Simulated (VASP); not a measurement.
# RbCl (Fm-3m) in VASP: notebook, part 2 of 2

VASP 6.6.1. The steps go on from the part before.

### Step 4. Electric field gradients, PBE (35.80 Å³/atom)

This run uses another cell than the first one, of 35.80 Å³/atom.

The input, INCAR:

```
SYSTEM = RbCl
  PREC = Accurate
  ENCUT = 400
  EDIFF = 1E-8
  ISMEAR = -1
  SIGMA = 0.03
  LREAL = .FALSE.
  LASPH = .TRUE.
  NELM = 120
  ALGO = Normal
  ISIF = 2
  LWAVE = .FALSE.
  LCHARG = .FALSE.
  GGA = PE
  LEFG = .TRUE.
  NBANDS = 15
  GGA_COMPAT = .FALSE.
```

The input, KPOINTS:

```
regular mesh
0
G
  6 6 6
  0 0 0
```

The input, POSCAR:

```
RbCl
1.0
    0.0000000000      3.2956827511      3.2956827511
    3.2956827511      0.0000000000      3.2956827511
    3.2956827511      3.2956827511      0.0000000000
Rb Cl
1 1
Direct
    0.0000000000      0.0000000000      0.0000000000
    0.5000000000      0.5000000000      0.5000000000
```

Potentials or basis: VASP PAW PBE potentials, release 64 (Rb_sv, Cl).

Command:

```sh
$ cat potpaw_PBE.64/Rb_sv/POTCAR potpaw_PBE.64/Cl/POTCAR > POTCAR
$ mpirun -np 1 vasp_std > vasp.out
```

OUTCAR:

```text
SYSTEM = RbCl
   PREC = Accurate
   ENCUT = 400
   EDIFF = 1E-8
   ISMEAR = -1
   LREAL = .FALSE.
   LASPH = .TRUE.
   NELM = 120
   ISIF = 2
   GGA = PE

 ion  position               nearest neighbor table
   1  0.000  0.000  0.000-   2 3.30   2 3.30   2 3.30   2 3.30   2 3.30   2 3.30
   2  0.500  0.500  0.500-   1 3.30   1 3.30   1 3.30   1 3.30   1 3.30   1 3.30

  LATTYP: Found a face centered cubic cell.
 ALAT       =     6.5913655022

  Lattice vectors:

 A1 = (   0.0000000000,   3.2956827511,   3.2956827511)
 A2 = (   3.2956827511,   0.0000000000,   3.2956827511)
 A3 = (   3.2956827511,   3.2956827511,   0.0000000000)

Analysis of symmetry for initial positions (statically):
=====================================================================
 Subroutine PRICEL returns:
 Original cell was already a primitive cell.

 Routine SETGRP: Setting up the symmetry group for a
 face centered cubic supercell.

 Subroutine GETGRP returns: Found 48 space group operations
 (whereof 48 operations were pure point group operations)
 out of a pool of 48 trial point group operations.

The static configuration has the point symmetry O_h .

Analysis of symmetry for dynamics (positions and initial velocities):
=====================================================================
 Subroutine PRICEL returns:
 Original cell was already a primitive cell.

 Routine SETGRP: Setting up the symmetry group for a
 face centered cubic supercell.

 Subroutine GETGRP returns: Found 48 space group operations
 (whereof 48 operations were pure point group operations)
 out of a pool of 48 trial point group operations.

The dynamic configuration has the point symmetry O_h .

 Subroutine INISYM returns: Found 48 space group operations
 (whereof 48 operations are pure point group operations),
 and found     1 'primitive' translations

----------------------------------------------------------------------------------------

                                     Primitive cell

  volume of cell :      71.5923

  direct lattice vectors                    reciprocal lattice vectors
     0.000000000  3.295682751  3.295682751    -0.151713632  0.151713632  0.151713632
     3.295682751  0.000000000  3.295682751     0.151713632 -0.151713632  0.151713632
     3.295682751  3.295682751  0.000000000     0.151713632  0.151713632 -0.151713632

  length of vectors
     4.660799244  4.660799244  4.660799244     0.262775719  0.262775719  0.262775719

  position of ions in fractional coordinates (direct lattice)
     0.000000000  0.000000000  0.000000000
     0.500000000  0.500000000  0.500000000

  ion indices of the primitive-cell ions
   primitive index   ion index
                 1           1
                 2           2

----------------------------------------------------------------------------------------

 KPOINTS: regular mesh

Automatic generation of k-mesh.
 Grid dimensions read from file:
 generate k-points for:    6    6    6

 Generating k-lattice:

  Cartesian coordinates                     Fractional coordinates (reciprocal lattice)
[... 71 lines left out ...]
     AMIX_MAG =   1.60;   BMIX_MAG =  1.00
  volume/ion in A,a.u.               =      35.80       241.56
  Fermi-wavevector in a.u.,A,eV,Ry     =   0.993481  1.877406 13.429003  0.987004
  Thomas-Fermi vector in A             =   2.125365
   LORBIT       =      0    0 simple, 1 ext, 2 COOP (PROOUT), +10 PAW based schemes
   GGA     = PE    functional components
   LHFCALC =     F    Hartree Fock is set to
   AEXX    =    0.0000 exact exchange contribution
   IVDW    =     0    specifies the selected vdW correction
   LEPSILON=     F    determine dielectric tensor
   LRPA    =     F    only Hartree local field effects (RPA)
 non-spin polarized calculation
  energy-cutoff  :      400.00
  volume of cell :       71.59
 maximum number of plane-waves:      1315
   NGX = 15   NGY = 15   NGZ = 15

 number of electron      16.0000002 magnetization

 Free energy of the ion-electron system (eV)
  ---------------------------------------------------
  ext. energy  EPLUGINS =         0.00000000
  ---------------------------------------------------
  free energy    TOTEN  =        -6.66691162 eV

  energy without entropy =       -6.66691162  energy(sigma->0) =       -6.66691162

 E-fermi :  -1.2556     XC(G=0):  -7.3336

 val. band max:       -1.8944413695   @ k =   0.0000   0.0000   0.0000
 cond. band min:       3.0879454832   @ k =   0.0000   0.0000   0.0000
 fundamental gap:      4.9823868527
 Fermi energy:        -1.2555718828

 k-point     1 :       0.0000    0.0000    0.0000
  band No.  band energies     occupation
      1     -25.8281      2.00000
      2     -13.8905      2.00000
      3      -9.8771      2.00000
      4      -9.8771      2.00000
      5      -9.8771      2.00000
      6      -1.8944      2.00000
      7      -1.8944      2.00000
      8      -1.8944      2.00000
      9       3.0879      0.00000
     10       6.0960      0.00000
     11       6.0960      0.00000
     12       6.0960      0.00000
     13       7.0761      0.00000
     14       7.0761      0.00000
[... 257 lines left out ...]
      2     -13.8670      2.00000
      3     -10.0915      2.00000
      4     -10.0148      2.00000
      5      -9.8936      2.00000
      6      -2.2506      2.00000
      7      -2.1801      2.00000
      8      -2.0731      2.00000
      9       5.0096      0.00000
     10       6.6520      0.00000
     11       6.8921      0.00000
     12       7.9330      0.00000
     13       8.9392      0.00000
     14       9.8388      0.00000
     15      10.3480      0.00000

------------------------ aborting loop because EDIFF is reached ----------------------------------------

  FORCE on cell =-STRESS in cart. coord.  units (eV):
  Direction    XX          YY          ZZ          XY          YZ          ZX
  --------------------------------------------------------------------------------------
  -------------------------------------------------------------------------------------
  Total        0.3494346      0.3494346      0.3494346      0.0000000     -0.0000000      0.0000000
  in kB        7.8200632      7.8200632      7.8200632      0.0000000     -0.0000000      0.0000000
  external PRESSURE =       7.8200632 kB  Pullay stress =       0.0000000 kB

 VOLUME and BASIS-vectors are now :
 -----------------------------------------------------------------------------
  energy-cutoff  :      400.00
  volume of cell :       71.59
      direct lattice vectors                 reciprocal lattice vectors
     0.000000000  3.295682751  3.295682751    -0.151713632  0.151713632  0.151713632
     3.295682751  0.000000000  3.295682751     0.151713632 -0.151713632  0.151713632
     3.295682751  3.295682751  0.000000000     0.151713632  0.151713632 -0.151713632

 POSITION                                       TOTAL-FORCE (eV/Angst)
 -----------------------------------------------------------------------------------
      0.00000      0.00000      0.00000        -0.000000     -0.000000     -0.000000
      3.29568      3.29568      3.29568         0.000000      0.000000      0.000000
 -----------------------------------------------------------------------------------
    total drift:                                0.000000      0.000000      0.000000

  FREE ENERGIE OF THE ION-ELECTRON SYSTEM (eV)
  ---------------------------------------------------
  free  energy   TOTEN  =        -6.6669116224 eV

  energy  without entropy=       -6.6669116224  energy(sigma->0) =       -6.66691162

 Electric field gradients (V/A^2)
---------------------------------------------------------------------
 ion       V_xx      V_yy      V_zz      V_xy      V_xz      V_yz
---------------------------------------------------------------------
   1       0.000    -0.000     0.000    -0.000    -0.000    -0.000
   2       0.000    -0.000    -0.000    -0.000    -0.000    -0.000
---------------------------------------------------------------------

 Electric field gradients after diagonalization (V/A^2)
 (convention: |V_zz| > |V_xx| > |V_yy|)
----------------------------------------------------------------------
 ion       V_xx      V_yy      V_zz     asymmetry (V_yy - V_xx)/ V_zz
----------------------------------------------------------------------
   1       0.000     0.000    -0.000       0.000
   2       0.000     0.000    -0.000       0.000
----------------------------------------------------------------------

           NMR quadrupolar parameters

 Cq : quadrupolar parameter    Cq=e*Q*V_zz/h
 eta: asymmetry parameters     (V_yy - V_xx)/ V_zz
 Q  : nuclear electric quadrupole moment in mb (millibarn)
----------------------------------------------------------------------
 ion       Cq(MHz)       eta       Q (mb)
----------------------------------------------------------------------
   1      -0.000       0.000       1.000
   2      -0.000       0.000       1.000
----------------------------------------------------------------------
```

OSZICAR:

```text
N       E                     dE             d eps       ncg     rms          rms(c)
DAV:   1     0.716289787178E+02    0.71629E+02   -0.58235E+03   480   0.751E+02
DAV:   2    -0.234619998686E+01   -0.73975E+02   -0.68727E+02   688   0.154E+02
DAV:   3    -0.691207391253E+01   -0.45659E+01   -0.45526E+01   655   0.398E+01
DAV:   4    -0.702939260460E+01   -0.11732E+00   -0.11731E+00   719   0.652E+00
DAV:   5    -0.703048215014E+01   -0.10895E-02   -0.10895E-02   656   0.558E-01    0.310E+00
DAV:   6    -0.667310855869E+01    0.35737E+00   -0.49590E-01   564   0.345E+00    0.236E+00
DAV:   7    -0.665087977411E+01    0.22229E-01   -0.11914E-01   641   0.182E+00    0.141E+00
DAV:   8    -0.666515227942E+01   -0.14273E-01   -0.18528E-02   549   0.795E-01    0.168E-01
DAV:   9    -0.666630414216E+01   -0.11519E-02   -0.13269E-03   620   0.198E-01    0.101E-01
DAV:  10    -0.666688610517E+01   -0.58196E-03   -0.50514E-04   508   0.136E-01    0.144E-02
DAV:  11    -0.666690773381E+01   -0.21629E-04   -0.30083E-05   613   0.350E-02    0.138E-02
DAV:  12    -0.666691174954E+01   -0.40157E-05   -0.11234E-05   522   0.184E-02    0.406E-03
DAV:  13    -0.666691165421E+01    0.95325E-07   -0.31680E-07   672   0.342E-03    0.207E-03
DAV:  14    -0.666691164307E+01    0.11142E-07   -0.14778E-07   536   0.235E-03    0.169E-04
DAV:  15    -0.666691161608E+01    0.26986E-07   -0.50532E-09   485   0.521E-04    0.135E-04
DAV:  16    -0.666691162244E+01   -0.63535E-08   -0.35042E-10   338   0.148E-04
   1 F= -.66669116E+01 E0= -.66669116E+01  d E =-.341012E-10
```

Wall time 27 s (1 thread of Intel Xeon 8259CL, shared host); peak memory 0.16 GiB.

Results:

```
Free energy                             : -6.6669 eV
Pressure                                : 0.8 GPa
Band gap on the k mesh                  : 4.98 eV
Largest electric field gradient by atom : under 0.05 V/Å² on every atom
```

### Step 5. Electric field gradients, PBE (36.50 Å³/atom)

This run uses another cell than the first one, of 36.50 Å³/atom.

The input, INCAR:

```
PREC = Accurate
ENCUT = 400
EDIFF = 1E-8
ISMEAR = -1
SIGMA = 0.03
LREAL = False
LASPH = True
NELM = 120
ALGO = Normal
ISIF = 2
LWAVE = False
LCHARG = False
GGA = PE
LEFG = True
NBANDS = 15
GGA_COMPAT = False
```

The input, KPOINTS:

```
regular mesh
0
Gamma
  6 6 6
```

The input, POSCAR:

```
RbCl
1.0
    0.0000000000      3.3170838881      3.3170838881
    3.3170838881      0.0000000000      3.3170838881
    3.3170838881      3.3170838881      0.0000000000
Rb Cl
1 1
Direct
    0.0000000000      0.0000000000      0.0000000000
    0.5000000000      0.5000000000      0.5000000000
```

Potentials or basis: VASP PAW PBE potentials, release 64 (Rb_sv, Cl).

Command:

```sh
$ cat potpaw_PBE.64/Rb_sv/POTCAR potpaw_PBE.64/Cl/POTCAR > POTCAR
$ mpirun -np 1 vasp_std > vasp.out
```

OUTCAR:

```text
PREC = Accurate
   ENCUT = 400
   EDIFF = 1E-8
   ISMEAR = -1
   LREAL = False
   LASPH = True
   NELM = 120
   ISIF = 2
   GGA = PE

 ion  position               nearest neighbor table
   1  0.000  0.000  0.000-   2 3.32   2 3.32   2 3.32   2 3.32   2 3.32   2 3.32
   2  0.500  0.500  0.500-   1 3.32   1 3.32   1 3.32   1 3.32   1 3.32   1 3.32

  LATTYP: Found a face centered cubic cell.
 ALAT       =     6.6341677762

  Lattice vectors:

 A1 = (   0.0000000000,   3.3170838881,   3.3170838881)
 A2 = (   3.3170838881,   0.0000000000,   3.3170838881)
 A3 = (   3.3170838881,   3.3170838881,   0.0000000000)

Analysis of symmetry for initial positions (statically):
=====================================================================
 Subroutine PRICEL returns:
 Original cell was already a primitive cell.

 Routine SETGRP: Setting up the symmetry group for a
 face centered cubic supercell.

 Subroutine GETGRP returns: Found 48 space group operations
 (whereof 48 operations were pure point group operations)
 out of a pool of 48 trial point group operations.

The static configuration has the point symmetry O_h .

Analysis of symmetry for dynamics (positions and initial velocities):
=====================================================================
 Subroutine PRICEL returns:
 Original cell was already a primitive cell.

 Routine SETGRP: Setting up the symmetry group for a
 face centered cubic supercell.

 Subroutine GETGRP returns: Found 48 space group operations
 (whereof 48 operations were pure point group operations)
 out of a pool of 48 trial point group operations.
[... 422 lines left out ...]
      4     -10.1228      2.00000
      5     -10.0112      2.00000
      6      -2.3088      2.00000
      7      -2.2516      2.00000
      8      -2.1443      2.00000
      9       4.9314      0.00000
     10       6.5229      0.00000
     11       6.7248      0.00000
     12       7.7720      0.00000
     13       8.7925      0.00000
     14       9.6748      0.00000
     15      10.1564      0.00000

------------------------ aborting loop because EDIFF is reached ----------------------------------------

  FORCE on cell =-STRESS in cart. coord.  units (eV):
  Direction    XX          YY          ZZ          XY          YZ          ZX
  --------------------------------------------------------------------------------------
  -------------------------------------------------------------------------------------
  Total        0.2029174      0.2029174      0.2029174     -0.0000000      0.0000000     -0.0000000
  in kB        4.4537981      4.4537981      4.4537981     -0.0000000      0.0000000     -0.0000000
  external PRESSURE =       4.4537981 kB  Pullay stress =       0.0000000 kB

 VOLUME and BASIS-vectors are now :
 -----------------------------------------------------------------------------
  energy-cutoff  :      400.00
  volume of cell :       73.00
      direct lattice vectors                 reciprocal lattice vectors
     0.000000000  3.317083888  3.317083888    -0.150734807  0.150734807  0.150734807
     3.317083888  0.000000000  3.317083888     0.150734807 -0.150734807  0.150734807
     3.317083888  3.317083888  0.000000000     0.150734807  0.150734807 -0.150734807

 POSITION                                       TOTAL-FORCE (eV/Angst)
 -----------------------------------------------------------------------------------
      0.00000      0.00000      0.00000        -0.000000     -0.000000     -0.000000
      3.31708      3.31708      3.31708         0.000000      0.000000      0.000000
 -----------------------------------------------------------------------------------
    total drift:                                0.000000     -0.000000     -0.000000

  FREE ENERGIE OF THE ION-ELECTRON SYSTEM (eV)
  ---------------------------------------------------
  free  energy   TOTEN  =        -6.6726095736 eV

  energy  without entropy=       -6.6726095736  energy(sigma->0) =       -6.67260957

 Electric field gradients (V/A^2)
---------------------------------------------------------------------
 ion       V_xx      V_yy      V_zz      V_xy      V_xz      V_yz
---------------------------------------------------------------------
   1      -0.000     0.000    -0.000    -0.000    -0.000    -0.000
   2       0.000     0.000    -0.000    -0.001    -0.001    -0.001
---------------------------------------------------------------------

 Electric field gradients after diagonalization (V/A^2)
 (convention: |V_zz| > |V_xx| > |V_yy|)
----------------------------------------------------------------------
 ion       V_xx      V_yy      V_zz     asymmetry (V_yy - V_xx)/ V_zz
----------------------------------------------------------------------
   1       0.000     0.000    -0.000       0.000
   2       0.001     0.001    -0.001       0.000
----------------------------------------------------------------------

           NMR quadrupolar parameters

 Cq : quadrupolar parameter    Cq=e*Q*V_zz/h
 eta: asymmetry parameters     (V_yy - V_xx)/ V_zz
 Q  : nuclear electric quadrupole moment in mb (millibarn)
----------------------------------------------------------------------
 ion       Cq(MHz)       eta       Q (mb)
----------------------------------------------------------------------
   1      -0.000       0.000       1.000
   2      -0.000       0.000       1.000
----------------------------------------------------------------------
```

Run time: 23 s. Hardware: 1 thread of Intel Xeon 8259CL, shared host; peak memory 0.17 GiB.

Results:

* Free energy: -6.6726 eV
* Pressure: 0.4 GPa
* Band gap on the k mesh: 4.92 eV
* Largest electric field gradient by atom: under 0.05 V/Å² on every atom

Levels at points of the mesh, in eV from the valence-band top:
| k point | band 6 | band 7 | band 8 | band 9 | band 10 | band 11 |
| --- | --- | --- | --- | --- | --- | --- |
| (0.00, 0.00, 0.00) | 0.00 | 0.00 | 0.00 | 4.92 | 7.98 | 7.98 |
| (0.50, 0.00, 0.00) | -0.83 | -0.32 | -0.32 | 7.67 | 7.88 | 10.06 |
| (0.50, 0.50, 0.00) | -0.32 | -0.10 | -0.10 | 6.22 | 7.96 | 9.58 |

### Step 6. The runs side by side

| cell | gap on the mesh (eV) | pressure (GPa) |
| --- | --- | --- |
| a = 4.568 Å, angles 60.0°, 2 atoms | 5.18 | 2.0 |
| a = 4.599 Å, angles 60.0°, 2 atoms | 5.11 | 1.6 |
| a = 4.661 Å, angles 60.0°, 2 atoms | 4.98 | 0.8 |
| a = 4.691 Å, angles 60.0°, 2 atoms | 4.92 | 0.4 |

Alike in all rows: task electric field gradients; level PBE; potentials or basis VASP PAW PBE potentials, release 64 (Rb_sv, Cl); no spin polarisation; k mesh 6 × 6 × 6; cutoff (eV) 400; smearing fermi-dirac 0.03 eV.

Total energies depend on the potentials used, so only differences within one code and one set of settings carry meaning.
